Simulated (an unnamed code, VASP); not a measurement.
**Two plane-wave programs on SnO**

```
Sn O
1.0
     3.03796    0.00000    0.00000
     0.00000    5.22725    0.00000
     0.00000    0.00000    4.63849
Sn O
2 2
Direct
  0.00000 0.23379 0.52617
  0.50000 0.76621 0.02617
  0.00000 0.88536 0.72383
  0.50000 0.11464 0.22383
```

Alike in both runs: task single point; functional PBEsol; k mesh 10 × 6 × 8; occupations gaussian, width 0.05 eV; no spin polarisation.

|  | VASP | unnamed code |
| --- | --- | --- |
| version | VASP 6.6.1 | unnamed code |
| potentials or method | VASP PAW PBE potentials, release 64 (Sn_d, O) | scalar-relativistic, plane waves, PAW |
| plane-wave cutoff (eV) | 520 | 420 |
| valence electrons in the cell | 40 | 40 |

```tsv
	VASP	unnamed code	unnamed code less VASP
gap on the k mesh at the Fermi level (eV)	0.80	0.81	+0.012
least direct gap on the mesh (eV)	0.82	0.83	+0.010
pressure (GPa)	3.5	3.3	-0.23
traceless stress, the component that is largest in VASP (GPa)	-5.52	-5.53	-0.019
rms of the force components (eV/Å)	0.509	0.500	-0.0093
```

VASP's potentials were made for PBE, not for PBEsol. Atom by atom the forces differ by 0.037 eV/Å (rms over components).
